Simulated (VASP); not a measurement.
# BN (P6_3/mmc) in VASP: further runs

Runs on BN. Level: PBE. Tasks: single point.

Everything below comes from runs of VASP 6.6.1. Logs are shortened: lines on timing, memory, paths and dates and some standing lists are left out, and cuts for length are marked.

## (1) The cell of the first run

Symmetry: P6_3/mmc, No. 194, hexagonal system. Conventional cell: a = 2.563 Å, b = 2.563 Å, c = 6.808 Å, α = 90.00°, β = 90.00°, γ = 120.00°. Within 2.0 Å of B (site symmetry -6m2) lie 3 N at 1.48 Å. Within 2.0 Å of N (site symmetry -6m2) lie 3 B at 1.48 Å.

## (2) Single point, PBE

File INCAR:

```
ALGO = Normal ; EDIFF = 1E-6
ENCUT = 600 ; GGA = PE
GGA_COMPAT = F ; ISIF = 2
ISMEAR = 0 ; LASPH = T
LCHARG = F ; LREAL = F
LWAVE = F ; NBANDS = 16
NELM = 120 ; PREC = Accurate
SIGMA = 0.01
```

File KPOINTS:

```
k-points
0
Gamma
  12 12 4
```

File POSCAR:

```
BN
1.0
    2.5631581854      0.0000000000      0.0000000000
   -1.2815790927      2.2197608158      0.0000000000
    0.0000000000      0.0000000000      6.8081324336
B N
2 2
Direct
    0.3333333333      0.6666666667      0.2500000000
    0.6666666667      0.3333333333      0.7500000000
    0.3333333333      0.6666666667      0.7500000000
    0.6666666667      0.3333333333      0.2500000000
```

Potentials or basis: VASP PAW PBE potentials, release 64 (B, N).

Started as:

```console
> cat potpaw_PBE.64/B/POTCAR potpaw_PBE.64/N/POTCAR > POTCAR
> mpirun -np 1 vasp_std > vasp.out
```

OUTCAR:

```text
EDIFF = 1E-6
   ENCUT = 600
   GGA = PE
   ISIF = 2
   ISMEAR = 0
   LASPH = T
   LREAL = F
   NELM = 120
   PREC = Accurate

 ion  position               nearest neighbor table
   1  0.333  0.667  0.250-   4 1.48   4 1.48   4 1.48
   2  0.667  0.333  0.750-   3 1.48   3 1.48   3 1.48
   3  0.333  0.667  0.750-   2 1.48   2 1.48   2 1.48
   4  0.667  0.333  0.250-   1 1.48   1 1.48   1 1.48

  LATTYP: Found a hexagonal cell.
 ALAT       =     2.5631581854
 C/A-ratio  =     2.6561499296

  Lattice vectors:

 A1 = (   2.5631581854,   0.0000000000,   0.0000000000)
 A2 = (  -1.2815790927,   2.2197608158,   0.0000000000)
 A3 = (   0.0000000000,   0.0000000000,   6.8081324336)

Analysis of symmetry for initial positions (statically):
=====================================================================
 Subroutine PRICEL returns:
 Original cell was already a primitive cell.

 Routine SETGRP: Setting up the symmetry group for a
 hexagonal supercell.

 Subroutine GETGRP returns: Found 24 space group operations
 (whereof 12 operations were pure point group operations)
 out of a pool of 24 trial point group operations.

The static configuration has the point symmetry D_3d.
 The point group associated with its full space group is D_6h.

Analysis of symmetry for dynamics (positions and initial velocities):
=====================================================================
 Subroutine PRICEL returns:
 Original cell was already a primitive cell.

 Routine SETGRP: Setting up the symmetry group for a
 hexagonal supercell.

 Subroutine GETGRP returns: Found 24 space group operations
 (whereof 12 operations were pure point group operations)
 out of a pool of 24 trial point group operations.

The dynamic configuration has the point symmetry D_3d.
 The point group associated with its full space group is D_6h.

 Subroutine INISYM returns: Found 24 space group operations
 (whereof 12 operations are pure point group operations),
 and found     1 'primitive' translations

----------------------------------------------------------------------------------------

                                     Primitive cell

  volume of cell :      38.7355

  direct lattice vectors                    reciprocal lattice vectors
     2.563158185  0.000000000  0.000000000     0.390143693  0.225249494  0.000000000
    -1.281579093  2.219760816  0.000000000     0.000000000  0.450498987  0.000000000
     0.000000000  0.000000000  6.808132434     0.000000000  0.000000000  0.146883159

  length of vectors
     2.563158185  2.563158803  6.808132434     0.450499096  0.450498987  0.146883159

  position of ions in fractional coordinates (direct lattice)
     0.333333333  0.666666667  0.250000000
     0.666666667  0.333333333  0.750000000
     0.333333333  0.666666667  0.750000000
     0.666666667  0.333333333  0.250000000

  ion indices of the primitive-cell ions
   primitive index   ion index
                 1           1
                 2           2
                 3           3
                 4           4

----------------------------------------------------------------------------------------

 KPOINTS: k-points

Automatic generation of k-mesh.
 Grid dimensions read from file:
 generate k-points for:   12   12    4

 Generating k-lattice:

  Cartesian coordinates                     Fractional coordinates (reciprocal lattice)
     0.032511974  0.018770791  0.000000000     0.083333333  0.000000000  0.000000000
     0.000000000  0.037541582  0.000000000     0.000000000  0.083333333  0.000000000
     0.000000000  0.000000000  0.036720790     0.000000000  0.000000000  0.250000000

  Length of vectors
     0.037541591  0.037541582  0.036720790

  Shift w.r.t. Gamma in fractional coordinates (k-lattice)
     0.000000000  0.000000000  0.000000000

 Subroutine IBZKPT returns following result:
 ===========================================

 Found     57 irreducible k-points:

 Following reciprocal coordinates:
            Coordinates               Weight
  0.000000  0.000000  0.000000      1.000000
  0.083333 -0.000000  0.000000      6.000000
  0.166667  0.000000  0.000000      6.000000
  0.250000 -0.000000  0.000000      6.000000
  0.333333  0.000000  0.000000      6.000000
  0.416667  0.000000  0.000000      6.000000
[... 16 lines left out ...]
  0.250000 -0.000000  0.250000     12.000000
  0.333333  0.000000  0.250000     12.000000
 [... further k-points ...]
   k-points           NKPTS =     57   k-points in BZ     NKDIM =     57   number of bands    NBANDS=     16
   number of dos      NEDOS =    301   number of ions     NIONS =      4
   total plane-waves  NPLWV =  21600
   dimension x,y,z NGX =    20 NGY =   20 NGZ =   54
   dimension x,y,z NGXF=    40 NGYF=   40 NGZF=  108
   ions per type =               2   2
   NGX,Y,Z   is equivalent  to a cutoff of  12.97, 12.97, 13.19 a.u.
   NGXF,Y,Z  is equivalent  to a cutoff of  25.94, 25.94, 26.37 a.u.
 SYSTEM =  unknown system
   PREC   = accura    normal or accurate (medium, high low for compatibility)
   ISTART =      0    job   : 0-new  1-cont  2-samecut
   ICHARG =      2    charge: 1-file 2-atom 10-const
   ISPIN  =      1    spin polarized calculation?
   LNONCOLLINEAR =      F non collinear calculations
   LSORBIT =      F    spin-orbit coupling
   LASPH  =      T    aspherical Exc in radial PAW
   ENCUT  =  600.0 eV  44.10 Ry    6.64 a.u.   5.12  5.12 13.60*2*pi/ulx,y,z
   NELM   =    120;   NELMIN=  2; NELMDL= -5     # of ELM steps
   EDIFF  = 0.1E-05   stopping-criterion for ELM
   LREAL  =      F    real-space projection
   EDIFFG = 0.1E-04   stopping-criterion for IOM
   NSW    =      0    number of steps for IOM
   IBRION =     -1    ionic relax: 0-MD 1-quasi-New 2-CG
   NFREE  =      0    steps in history (QN), initial steepest desc. (CG)
   ISIF   =      2    stress and relaxation
   ISYM   =      2    0-nonsym 1-usesym 2-fastsym
   POTIM  = 0.5000    time-step for ionic-motion
   TEBEG  =    0.0;   TEEND  =   0.0 temperature during run
   PSTRESS=    0.0 pullay stress
   NELECT =      16.0000    total number of electrons
   NUPDOWN=      -1.0000    fix difference up-down
   EMIN   =  10.00;   EMAX   =-10.00  energy-range for DOS
   EFERMI =   0.00;   METHOD = LEGACY
   ISMEAR =     0;   SIGMA  =   0.01  broadening in eV -4-tet -1-fermi 0-gaus
   EFERMI_NEDOS =   21; number of points for ismear=-14 and -15
   IALGO  =     38    algorithm
   IMIX   =      4    mixing-type and parameters
     AMIX     =   0.40;   BMIX     =  1.00
     AMIX_MAG =   1.60;   BMIX_MAG =  1.00
  volume/ion in A,a.u.               =       9.68        65.35
  Fermi-wavevector in a.u.,A,eV,Ry     =   1.219209  2.303972 20.224673  1.486472
  Thomas-Fermi vector in A             =   2.354469
   LORBIT       =      0    0 simple, 1 ext, 2 COOP (PROOUT), +10 PAW based schemes
   GGA     = PE    functional components
   LHFCALC =     F    Hartree Fock is set to
   AEXX    =    0.0000 exact exchange contribution
   IVDW    =     0    specifies the selected vdW correction
   LEPSILON=     F    determine dielectric tensor
   LRPA    =     F    only Hartree local field effects (RPA)
 non-spin polarized calculation
 Gauss-broadening in eV      SIGMA  =   0.01
  energy-cutoff  :      600.00
  volume of cell :       38.74
 maximum number of plane-waves:      1306
   NGX = 11   NGY = 11   NGZ = 27

 number of electron      16.0000004 magnetization

 Free energy of the ion-electron system (eV)
  ---------------------------------------------------
  ext. energy  EPLUGINS =         0.00000000
  ---------------------------------------------------
  free energy    TOTEN  =       -35.08613917 eV

  energy without entropy =      -35.08613917  energy(sigma->0) =      -35.08613917

 E-fermi :   1.8893     XC(G=0):  -9.7651

 val. band max:        1.7868174787   @ k =   0.3333   0.3333   0.5000
 cond. band min:       5.9784778031   @ k =   0.5000  -0.0000   0.0000
 fundamental gap:      4.1916603244
 Fermi energy:         1.8892963855

 k-point     1 :       0.0000    0.0000    0.0000
  band No.  band energies     occupation
      1     -15.5803      2.00000
      2     -15.3319      2.00000
      3      -3.9876      2.00000
      4      -2.0634      2.00000
      5       0.3804      2.00000
      6       0.3804      2.00000
[... 8 lines left out ...]
     15      12.8754      0.00000
     16      13.9833      0.00000

 k-point     2 :       0.0833   -0.0000    0.0000
  band No.  band energies     occupation
      1     -15.4516      2.00000
      2     -15.2071      2.00000
      3      -3.8116      2.00000
      4      -1.9055      2.00000
      5      -0.1621      2.00000
      6      -0.1350      2.00000
[... 8 lines left out ...]
     15      13.4263      0.00000
     16      13.5276      0.00000

 k-point     3 :       0.1667    0.0000    0.0000
  band No.  band energies     occupation
      1     -15.0729      2.00000
      2     -14.8404      2.00000
      3      -3.2902      2.00000
      4      -1.5299      2.00000
      5      -1.4974      2.00000
      6      -1.4418      2.00000
[... 8 lines left out ...]
     15      14.8236      0.00000
     16      14.9239      0.00000

 k-point     4 :       0.2500   -0.0000    0.0000
  band No.  band energies     occupation
      1     -14.4712      2.00000
      2     -14.2599      2.00000
      3      -3.2535      2.00000
      4      -3.2025      2.00000
      5      -2.4483      2.00000
      6      -1.1375      2.00000
[... 8 lines left out ...]
     15      16.4751      0.00000
     16      16.9414      0.00000
[... 324 lines left out ...]
 k-point    22 :       0.1667    0.0000    0.2500
  band No.  band energies     occupation
      1     -15.0402      2.00000
      2     -14.8759      2.00000
      3      -3.0667      2.00000
      4      -1.8060      2.00000
      5      -1.5176      2.00000
      6      -1.4654      2.00000
[... 8 lines left out ...]
     15      14.8378      0.00000
     16      14.9086      0.00000

 k-point    23 :       0.2500   -0.0000    0.2500
  band No.  band energies     occupation
      1     -14.4415      2.00000
      2     -14.2922      2.00000
      3      -3.2554      2.00000
      4      -3.2156      2.00000
      5      -2.2197      2.00000
      6      -1.1303      2.00000
[... 8 lines left out ...]
     15      16.9546      0.00000
     16      17.0241      0.00000

 k-point    24 :       0.3333    0.0000    0.2500
  band No.  band energies     occupation
      1     -13.6889      2.00000
      2     -13.5638      2.00000
      3      -4.9491      2.00000
      4      -4.9001      2.00000
      5      -1.7195      2.00000
      6      -1.6813      2.00000
[... 8 lines left out ...]
     15      17.7313      0.00000
     16      19.2978      0.00000

 [... further k-points ...]

------------------------ aborting loop because EDIFF is reached ----------------------------------------

  FORCE on cell =-STRESS in cart. coord.  units (eV):
  Direction    XX          YY          ZZ          XY          YZ          ZX
  --------------------------------------------------------------------------------------
  -------------------------------------------------------------------------------------
  Total       -4.6154770     -4.6154799      0.4404596      0.0000000      0.0000000      0.0000000
  in kB     -190.9051237   -190.9052464     18.2182681      0.0000000      0.0000000      0.0000000
  external PRESSURE =    -121.1973674 kB  Pullay stress =       0.0000000 kB

 VOLUME and BASIS-vectors are now :
 -----------------------------------------------------------------------------
  energy-cutoff  :      600.00
  volume of cell :       38.74
      direct lattice vectors                 reciprocal lattice vectors
     2.563158185  0.000000000  0.000000000     0.390143693  0.225249494  0.000000000
    -1.281579093  2.219760816  0.000000000     0.000000000  0.450498987  0.000000000
     0.000000000  0.000000000  6.808132434     0.000000000  0.000000000  0.146883159

 POSITION                                       TOTAL-FORCE (eV/Angst)
 -----------------------------------------------------------------------------------
     -0.00000      1.47984      1.70203        -0.000000     -0.000000      0.000000
      1.28158      0.73992      5.10610         0.000000      0.000000      0.000000
     -0.00000      1.47984      5.10610        -0.000000     -0.000000      0.000000
      1.28158      0.73992      1.70203         0.000000      0.000000      0.000000
 -----------------------------------------------------------------------------------
    total drift:                               -0.000000      0.000000     -0.000000

  FREE ENERGIE OF THE ION-ELECTRON SYSTEM (eV)
  ---------------------------------------------------
  free  energy   TOTEN  =       -35.0861391674 eV

  energy  without entropy=      -35.0861391674  energy(sigma->0) =      -35.08613917
```

Run time: 32 s. Hardware: 1 thread of Intel Xeon (Emerald Rapids), shared host; peak memory 0.17 GiB.

Results:

```
Free energy            : -35.0861 eV
Pressure               : -12.1 GPa
Band gap on the k mesh : 4.19 eV (least direct gap 4.47 eV)
```

Caveat: the stress differs along the axes, from -19 to 2 GPa; this functional lacks dispersion, which binds layers or chains, so the pressure and a relaxed spacing across them are unreliable. A k mesh can miss the band edges.

## (3) Single point, PBE

This run uses another cell than the first one, of 8.49 Å³/atom.

File INCAR:

```
SYSTEM = BN
PREC = Accurate
ENCUT = 600
EDIFF = 1E-6
ISMEAR = 0
SIGMA = 0.01
LREAL = .FALSE.
LASPH = .TRUE.
NELM = 120
ALGO = Normal
ISIF = 2
LWAVE = .FALSE.
LCHARG = .FALSE.
GGA = PE
NBANDS = 16
GGA_COMPAT = .FALSE.
```

File KPOINTS:

```
Automatic mesh
0
G
  12 12 4
  0 0 0
```

File POSCAR:

```
BN
1.0
    2.4530130169      0.0000000000      0.0000000000
   -1.2265065084      2.1243722711      0.0000000000
    0.0000000000      0.0000000000      6.5155703520
B N
2 2
Direct
    0.3333333333      0.6666666667      0.2500000000
    0.6666666667      0.3333333333      0.7500000000
    0.3333333333      0.6666666667      0.7500000000
    0.6666666667      0.3333333333      0.2500000000
```

Potentials or basis: VASP PAW PBE potentials, release 64 (B, N).

Started as:

```console
> cat potpaw_PBE.64/B/POTCAR potpaw_PBE.64/N/POTCAR > POTCAR
> mpirun -np 1 vasp_std > vasp.out
```

Wall time 28 s (1 thread of Intel Xeon 8481C, shared host); peak memory 0.17 GiB.

It converged, with:

```
Free energy            : -35.0019 eV
Pressure               : 20.3 GPa
Band gap on the k mesh : 4.35 eV (least direct gap 4.79 eV)
```

Stress tensor (GPa, compression positive):
```
28.70  0.00  0.00
 0.00 28.70  0.00
 0.00  0.00  3.60
```

Levels at points of the mesh, in eV from the valence-band top:
| k point | band 5 | band 6 | band 7 | band 8 | band 9 | band 10 | band 11 | band 12 |
| --- | --- | --- | --- | --- | --- | --- | --- | --- |
| (0.00, 0.00, 0.00) | -1.25 | -1.25 | -1.21 | -1.21 | 5.37 | 10.76 | 12.07 | 12.07 |
| (0.50, 0.00, 0.00) | -4.24 | -4.17 | -1.55 | -0.45 | 4.35 | 5.86 | 10.11 | 10.62 |
| (0.00, 0.00, 0.50) | -1.23 | -1.23 | -1.23 | -1.23 | 7.92 | 7.92 | 12.13 | 12.13 |
| (0.50, 0.00, 0.50) | -4.20 | -4.20 | -0.98 | -0.98 | 4.85 | 4.85 | 10.58 | 10.58 |

Caveat: the stress differs along the axes, from 4 to 29 GPa; this functional lacks dispersion, which binds layers or chains, so the pressure and a relaxed spacing across them are unreliable.

## (4) Single point, PBE

This run uses another cell than the first one, of 8.73 Å³/atom.

File INCAR:

```
SYSTEM = BN
PREC = Accurate ; ENCUT = 600
EDIFF = 1E-6 ; ISMEAR = 0
SIGMA = 0.01 ; LREAL = .FALSE.
LASPH = .TRUE. ; NELM = 120
ALGO = Normal ; ISIF = 2
LWAVE = .FALSE. ; LCHARG = .FALSE.
GGA = PE ; NBANDS = 16
GGA_COMPAT = .FALSE.
```

KPOINTS is that of step 3.

File POSCAR:

```
BN
1.0
    2.4758330531      0.0000000000      0.0000000000
   -1.2379165265      2.1441350085      0.0000000000
    0.0000000000      0.0000000000      6.5761837895
B N
2 2
Direct
    0.3333333333      0.6666666667      0.2500000000
    0.6666666667      0.3333333333      0.7500000000
    0.3333333333      0.6666666667      0.7500000000
    0.6666666667      0.3333333333      0.2500000000
```

Started as:

```console
> cat potpaw_PBE.64/B/POTCAR potpaw_PBE.64/N/POTCAR > POTCAR
> mpirun -np 1 vasp_std > vasp.out
```

Wall time 29 s (1 thread of Intel Xeon 8481C, shared host); peak memory 0.17 GiB.

It converged, with:

```
Free energy            : -35.1006 eV
Pressure               : 12.2 GPa
Band gap on the k mesh : 4.32 eV (least direct gap 4.73 eV)
```

Stress tensor (GPa, compression positive):
```
16.72  0.00  0.00
 0.00 16.72  0.00
 0.00  0.00  3.15
```

Levels at points of the mesh, in eV from the valence-band top:
| k point | band 5 | band 6 | band 7 | band 8 | band 9 | band 10 | band 11 | band 12 |
| --- | --- | --- | --- | --- | --- | --- | --- | --- |
| (0.00, 0.00, 0.00) | -1.29 | -1.29 | -1.25 | -1.25 | 5.32 | 10.55 | 11.83 | 11.83 |
| (0.50, 0.00, 0.00) | -4.19 | -4.13 | -1.50 | -0.44 | 4.32 | 5.76 | 9.85 | 10.32 |
| (0.00, 0.00, 0.50) | -1.27 | -1.27 | -1.27 | -1.27 | 7.78 | 7.78 | 11.90 | 11.90 |
| (0.50, 0.00, 0.50) | -4.16 | -4.16 | -0.95 | -0.95 | 4.80 | 4.80 | 10.28 | 10.28 |

Caveat: the stress differs along the axes, from 3 to 17 GPa; this functional lacks dispersion, which binds layers or chains, so the pressure and a relaxed spacing across them are unreliable. A k mesh can miss the band edges.

## (5) Overview

```csv
cell,gap on the mesh (eV),pressure (GPa)
"a = 2.563, b = 2.563, c = 6.808 Å, angles 90.0, 90.0, 120.0°, 4 atoms",4.19,-12.1
"a = 2.453, b = 2.453, c = 6.516 Å, angles 90.0, 90.0, 120.0°, 4 atoms",4.35,20.3
"a = 2.476, b = 2.476, c = 6.576 Å, angles 90.0, 90.0, 120.0°, 4 atoms",4.32,12.2
```

Alike in all rows: task single point; level PBE; potentials or basis VASP PAW PBE potentials, release 64 (B, N); no spin polarisation; k mesh 12 × 12 × 4; cutoff (eV) 600; smearing gaussian 0.01 eV.

Caveats: this functional lacks dispersion, which binds layers or chains, so the pressure and a relaxed spacing across them are unreliable; the stress differs along the axes, from -19 to 2 GPa (at least some runs); the stress differs along the axes, from 4 to 29 GPa (at least some runs); the stress differs along the axes, from 3 to 17 GPa (at least some runs).

Total energies depend on the potentials used, so only differences within one code and one set of settings carry meaning.
